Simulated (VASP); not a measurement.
# LuSiN2 (P-3m1) in VASP: notebook, part 3 of 3

VASP 6.6.1. Earlier steps stand in the parts before.

## 6. Relaxation of cell and atoms, PBE

File INCAR:

```
SYSTEM = LuSiN2
  PREC = Accurate
  ENCUT = 600
  EDIFF = 1E-6
  ISMEAR = 0
  SIGMA = 0.1
  LREAL = .FALSE.
  LASPH = .TRUE.
  NELM = 80
  ALGO = Normal
  ISIF = 3
  LWAVE = .FALSE.
  LCHARG = .FALSE.
  GGA = PE
  IBRION = 2
  NSW = 100
  EDIFFG = -0.01
```

File KPOINTS:

```
regular mesh
0
G
  18 18 8
  0 0 0
```

File POSCAR:

```
LuSiN2
1.0
    2.9302847119      0.0000000000      0.0000000000
   -1.4651423560      2.5377010008      0.0000000000
    0.0000000000      0.0000000000      5.5370440313
Lu Si N
1 1 2
Direct
    0.0000000000      0.0000000000      0.5000000000
    0.0000000000      0.0000000000      0.0000000000
    0.6666666667      0.3333333333      0.1838068044
    0.3333333333      0.6666666667      0.8161931956
```

Potentials or basis: VASP PAW PBE potentials, release 64 (Lu, Si, N).

Launch:

```bash
$ cat potpaw_PBE.64/Lu/POTCAR potpaw_PBE.64/Si/POTCAR potpaw_PBE.64/N/POTCAR > POTCAR
$ mpirun -np 1 vasp_std > vasp.out
```

OUTCAR:

```text
SYSTEM = LuSiN2
   PREC = Accurate
   ENCUT = 600
   EDIFF = 1E-6
   ISMEAR = 0
   LREAL = .FALSE.
   LASPH = .TRUE.
   NELM = 80
   ISIF = 3
   GGA = PE
   IBRION = 2
   NSW = 100
   EDIFFG = -0.01

 ion  position               nearest neighbor table
   1  0.000  0.000  0.500-   3 2.43   4 2.43   3 2.43   4 2.43   3 2.43   4 2.43   2 2.77   2 2.77

   2  0.000  0.000  0.000-   3 1.97   4 1.97   3 1.97   4 1.97   3 1.97   4 1.97   1 2.77   1 2.77

   3  0.667  0.333  0.184-   2 1.97   2 1.97   2 1.97   1 2.43   1 2.43   1 2.43
   4  0.333  0.667  0.816-   2 1.97   2 1.97   2 1.97   1 2.43   1 2.43   1 2.43

  LATTYP: Found a hexagonal cell.
 ALAT       =     2.9302847119
 C/A-ratio  =     1.8895925057

  Lattice vectors:

 A1 = (   2.9302847119,   0.0000000000,   0.0000000000)
 A2 = (  -1.4651423560,   2.5377010008,   0.0000000000)
 A3 = (   0.0000000000,   0.0000000000,   5.5370440313)

Analysis of symmetry for initial positions (statically):
=====================================================================
 Subroutine PRICEL returns:
 Original cell was already a primitive cell.

 Routine SETGRP: Setting up the symmetry group for a
 hexagonal supercell.

 Subroutine GETGRP returns: Found 12 space group operations
 (whereof 12 operations were pure point group operations)
 out of a pool of 24 trial point group operations.

The static configuration has the point symmetry D_3d.

Analysis of symmetry for dynamics (positions and initial velocities):
=====================================================================
 Subroutine PRICEL returns:
 Original cell was already a primitive cell.

 Routine SETGRP: Setting up the symmetry group for a
 hexagonal supercell.

 Subroutine GETGRP returns: Found 12 space group operations
 (whereof 12 operations were pure point group operations)
 out of a pool of 24 trial point group operations.

The dynamic configuration has the point symmetry D_3d.

 Subroutine INISYM returns: Found 12 space group operations
 (whereof 12 operations are pure point group operations),
 and found     1 'primitive' translations

----------------------------------------------------------------------------------------

                                     Primitive cell

  volume of cell :      41.1745

  direct lattice vectors                    reciprocal lattice vectors
     2.930284712  0.000000000  0.000000000     0.341263767  0.197028728  0.000000000
    -1.465142356  2.537701001  0.000000000     0.000000000  0.394057456  0.000000000
     0.000000000  0.000000000  5.537044031     0.000000000  0.000000000  0.180601779

  length of vectors
     2.930284712  2.930284712  5.537044031     0.394057456  0.394057456  0.180601779

  position of ions in fractional coordinates (direct lattice)
     0.000000000  0.000000000  0.500000000
     0.000000000  0.000000000  0.000000000
     0.666666667  0.333333333  0.183806804
     0.333333333  0.666666667  0.816193196

  ion indices of the primitive-cell ions
   primitive index   ion index
[... 26 lines left out ...]
 Subroutine IBZKPT returns following result:
 ===========================================

 Found    266 irreducible k-points:

 Following reciprocal coordinates:
            Coordinates               Weight
  0.000000  0.000000  0.000000      1.000000
  0.055556  0.000000  0.000000      6.000000
  0.111111  0.000000  0.000000      6.000000
  0.166667  0.000000  0.000000      6.000000
  0.222222  0.000000  0.000000      6.000000
  0.277778 -0.000000  0.000000      6.000000
[... 16 lines left out ...]
  0.333333  0.111111  0.000000     12.000000
  0.388889  0.111111  0.000000     12.000000
 [... further k-points ...]
   k-points           NKPTS =    266   k-points in BZ     NKDIM =    266   number of bands    NBANDS=     23
   number of dos      NEDOS =    301   number of ions     NIONS =      4
   total plane-waves  NPLWV =  27648
   dimension x,y,z NGX =    24 NGY =   24 NGZ =   48
   dimension x,y,z NGXF=    48 NGYF=   48 NGZF=   96
   ions per type =               1   1   2
   NGX,Y,Z   is equivalent  to a cutoff of  13.62, 13.62, 14.41 a.u.
   NGXF,Y,Z  is equivalent  to a cutoff of  27.23, 27.23, 28.82 a.u.
 SYSTEM =  LuSiN2
   PREC   = accura    normal or accurate (medium, high low for compatibility)
   ISTART =      0    job   : 0-new  1-cont  2-samecut
   ICHARG =      2    charge: 1-file 2-atom 10-const
   ISPIN  =      1    spin polarized calculation?
   LNONCOLLINEAR =      F non collinear calculations
   LSORBIT =      F    spin-orbit coupling
   LASPH  =      T    aspherical Exc in radial PAW
   ENCUT  =  600.0 eV  44.10 Ry    6.64 a.u.   5.85  5.85 11.06*2*pi/ulx,y,z
   NELM   =     80;   NELMIN=  2; NELMDL= -5     # of ELM steps
   EDIFF  = 0.1E-05   stopping-criterion for ELM
   LREAL  =      F    real-space projection
   EDIFFG = -.1E-01   stopping-criterion for IOM
   NSW    =    100    number of steps for IOM
   IBRION =      2    ionic relax: 0-MD 1-quasi-New 2-CG
   NFREE  =      1    steps in history (QN), initial steepest desc. (CG)
   ISIF   =      3    stress and relaxation
   ISYM   =      2    0-nonsym 1-usesym 2-fastsym
   POTIM  = 0.5000    time-step for ionic-motion
   TEBEG  =    0.0;   TEEND  =   0.0 temperature during run
   PSTRESS=    0.0 pullay stress
   NELECT =      39.0000    total number of electrons
   NUPDOWN=      -1.0000    fix difference up-down
   EMIN   =  10.00;   EMAX   =-10.00  energy-range for DOS
   EFERMI =   0.00;   METHOD = LEGACY
   ISMEAR =     0;   SIGMA  =   0.10  broadening in eV -4-tet -1-fermi 0-gaus
   EFERMI_NEDOS =   21; number of points for ismear=-14 and -15
   IALGO  =     38    algorithm
   IMIX   =      4    mixing-type and parameters
     AMIX     =   0.40;   BMIX     =  1.00
     AMIX_MAG =   1.60;   BMIX_MAG =  1.00
  volume/ion in A,a.u.               =      10.29        69.46
  Fermi-wavevector in a.u.,A,eV,Ry     =   1.607757  3.038219 35.169442  2.584881
  Thomas-Fermi vector in A             =   2.703734
   LORBIT       =      0    0 simple, 1 ext, 2 COOP (PROOUT), +10 PAW based schemes
   GGA     = PE    functional components
   LHFCALC =     F    Hartree Fock is set to
   AEXX    =    0.0000 exact exchange contribution
   IVDW    =     0    specifies the selected vdW correction
   LEPSILON=     F    determine dielectric tensor
   LRPA    =     F    only Hartree local field effects (RPA)
 conjugate gradient relaxation of ions
 non-spin polarized calculation
 Gauss-broadening in eV      SIGMA  =   0.10
  energy-cutoff  :      600.00
  volume of cell :       41.17
 maximum number of plane-waves:      1398
   NGX = 11   NGY = 11   NGZ = 23

--------------------------------------- Ionic step        1  -------------------------------------------

 number of electron      39.0000002 magnetization

 Free energy of the ion-electron system (eV)
  ---------------------------------------------------
  ext. energy  EPLUGINS =         0.00000000
  ---------------------------------------------------
  free energy    TOTEN  =       -29.55904639 eV

  energy without entropy =      -29.55383679  energy(sigma->0) =      -29.55644159

------------------------ aborting loop because EDIFF is reached ----------------------------------------

  FORCE on cell =-STRESS in cart. coord.  units (eV):
  Direction    XX          YY          ZZ          XY          YZ          ZX
  --------------------------------------------------------------------------------------
  -------------------------------------------------------------------------------------
  Total        0.1890858      0.1890858     -0.1140979     -0.0000000      0.0000000      0.0000000
  in kB        7.3576862      7.3576862     -4.4397662     -0.0000000      0.0000000      0.0000000
  external PRESSURE =       3.4252020 kB  Pullay stress =       0.0000000 kB
[... 63 lines left out ...]
--------------------------------------- Ionic step        3  -------------------------------------------

 number of electron      39.0000000 magnetization

 Free energy of the ion-electron system (eV)
  ---------------------------------------------------
  ext. energy  EPLUGINS =         0.00000000
  ---------------------------------------------------
  free energy    TOTEN  =       -29.55942807 eV

  energy without entropy =      -29.55416351  energy(sigma->0) =      -29.55679579

 E-fermi :   8.3031     XC(G=0): -12.9038

 val. band max:        8.3009448838   @ k =   0.3333   0.1667   0.5000
 cond. band min:       8.3080582085   @ k =  -0.1667   0.5000   0.2500
 fundamental gap:      0.0071133247
 Fermi energy:         8.3031296602

 k-point     1 :       0.0000    0.0000    0.0000
  band No.  band energies     occupation
      1     -47.6600      2.00000
      2     -18.6940      2.00000
      3     -17.6458      2.00000
      4     -17.6458      2.00000
      5     -10.9218      2.00000
      6      -6.8265      2.00000
[... 613 lines left out ...]
     22      12.9646      0.00000
     23      13.7065      0.00000

 [... further k-points ...]
[... 5 lines left out ...]
  --------------------------------------------------------------------------------------
  -------------------------------------------------------------------------------------
  Total       -0.0245539     -0.0245539     -0.0255691      0.0000000     -0.0000000      0.0000000
  in kB       -0.9534576     -0.9534576     -0.9928789      0.0000000     -0.0000000      0.0000000
  external PRESSURE =      -0.9665980 kB  Pullay stress =       0.0000000 kB
[... 19 lines left out ...]
  FREE ENERGIE OF THE ION-ELECTRON SYSTEM (eV)
  ---------------------------------------------------
  free  energy   TOTEN  =       -29.5594280653 eV

  energy  without entropy=      -29.5541635143  energy(sigma->0) =      -29.55679579

 reached required accuracy - stopping structural energy minimisation
```

OSZICAR:

```text
N       E                     dE             d eps       ncg     rms          rms(c)
DAV:   1     0.240790889457E+03    0.24079E+03   -0.18282E+04 16675   0.567E+03
DAV:   2    -0.234345643773E+01   -0.24313E+03   -0.23859E+03 13983   0.625E+02
[... 23 lines left out ...]
DAV:   1    -0.295609180078E+02   -0.16002E-02   -0.20357E-02 21602   0.728E+00    0.269E-01
DAV:   2    -0.295597001574E+02    0.12179E-02   -0.48065E-03 20115   0.259E+00    0.126E-01
DAV:   3    -0.295593658489E+02    0.33431E-03   -0.17690E-03 20847   0.706E-01    0.395E-02
DAV:   4    -0.295594037859E+02   -0.37937E-04   -0.21469E-04 18824   0.344E-01    0.217E-02
DAV:   5    -0.295594238816E+02   -0.20096E-04   -0.77337E-05 21113   0.101E-01    0.143E-02
DAV:   6    -0.295594281836E+02   -0.43020E-05   -0.10930E-05 18287   0.579E-02    0.280E-03
DAV:   7    -0.295594280653E+02    0.11834E-06   -0.11897E-06 10705   0.106E-02
   3 F= -.29559428E+02 E0= -.29556796E+02  d E =-.381678E-03
```

Wall time 3.8 min (1 thread of Intel Xeon 6975P-C (Granite Rapids), shared host); peak memory 0.46 GiB.

Results:

* Free energy: -29.5594 eV
* Relaxed volume: 10.32 Å³/atom
* Relaxed cell: a = 2.935 Å, b = 2.935 Å, c = 5.532 Å, α = 90.00°, β = 90.00°, γ = 120.00°
* Space group after relaxing (to 0.1 Å): P-3m1 (No. 164)
* Energy gained by relaxing: 0.1 meV/atom
* Ionic steps: 3
* Pressure after relaxing: -0.1 GPa
* Band gap on the k mesh: zero (an odd number of electrons rules out a gap without spin polarisation)

The path:
| step | energy change (eV) | largest force (eV/Å) | pressure (GPa) | volume (Å³) |
| --- | --- | --- | --- | --- |
| 1 | 0.0000 | 0.0396 | 0.34 | 41.17 |
| 2 | -0.0003 | 0.0221 | -0.21 | 41.31 |
| 3 | -0.0004 | 0.0007 | -0.10 | 41.26 |

Final structure:
```yaml
crystal:
  lattice:
    - [2.93465, 0.00000, 0.00000]
    - [-1.46732, 2.54148, 0.00000]
    - [0.00000, 0.00000, 5.53207]
  atoms:
    - { symbol: Lu, position: [0.00000, 0.00000, 0.50000] }
    - { symbol: Si, position: [0.00000, 0.00000, 0.00000] }
    - { symbol: N, position: [0.66667, 0.33333, 0.18358] }
    - { symbol: N, position: [0.33333, 0.66667, 0.81642] }
```

Levels at points of the mesh, in eV from the Fermi level:
| k point | band 18 | band 19 | band 20 | band 21 | band 22 | band 23 |
| --- | --- | --- | --- | --- | --- | --- |
| (0.00, 0.00, 0.00) | -2.22 | -1.94 | -1.29 | 2.21 | 3.12 | 3.12 |
| (0.50, 0.00, 0.00) | -3.80 | -3.29 | -1.73 | 3.40 | 4.52 | 5.35 |
| (0.00, 0.00, 0.50) | -2.79 | -2.79 | -0.04 | 2.90 | 2.90 | 3.68 |
| (0.50, 0.00, 0.50) | -2.67 | -2.53 | -1.53 | 2.50 | 4.08 | 5.69 |

Caveat: spin-orbit coupling is left out, which moves the levels of the heavy elements; an odd number of electrons without spin polarisation forces a metal; a magnetic or distorted state may lie lower.

## 7. Overview

| task | cell | k mesh | cutoff (eV) | gap on the mesh (eV) | pressure (GPa) | relaxed volume (Å³/atom) | largest force (eV/Å) |
| --- | --- | --- | --- | --- | --- | --- | --- |
| single point | a = 2.930, b = 2.930, c = 5.537 Å, angles 90.0, 90.0, 120.0°, 4 atoms, atomic positions A | 6 × 6 × 4 | 520 | none | 0.8 | - | 0.04 |
| single point | a = 3.445, b = 3.445, c = 4.778 Å, angles 90.0, 90.0, 120.0°, 4 atoms, atomic positions B | 6 × 6 × 4 | 520 | none | 5.3 | - | 2.22 |
| relaxation of cell and atoms | relaxed from a = 3.445, b = 3.445, c = 4.778 Å, angles 90.0, 90.0, 120.0°, 4 atoms, atomic positions B | 6 × 6 × 4 | 600 | none | 0.2 | 10.32 | 0.01 |
| single point | a = 2.932, b = 2.932, c = 5.525 Å, angles 90.0, 90.0, 120.0°, 4 atoms, atomic positions C | 18 × 18 × 8 | 520 | none | 0.8 | - | 0.04 |
| relaxation of cell and atoms | relaxed from a = 2.930, b = 2.930, c = 5.537 Å, angles 90.0, 90.0, 120.0°, 4 atoms, atomic positions A | 18 × 18 × 8 | 600 | none | -0.1 | 10.32 | - |

Alike in all rows: level PBE; potentials or basis VASP PAW PBE potentials, release 64 (Lu, Si, N); no spin polarisation; smearing gaussian 0.1 eV.

Caveats: some runs use coarse meshes; spin-orbit coupling is left out, which moves the levels of the heavy elements; an odd number of electrons without spin polarisation forces a metal; a magnetic or distorted state may lie lower; the stress differs along the axes, from -19 to 54 GPa (at least some runs); the volume moved by over 15 % at a fixed basis, so the end points are rough (at least some runs).

Absolute energies hang on the potentials; compare differences alone.

The gap in the log of VASP goes by the Fermi energy; the results here count the filled bands.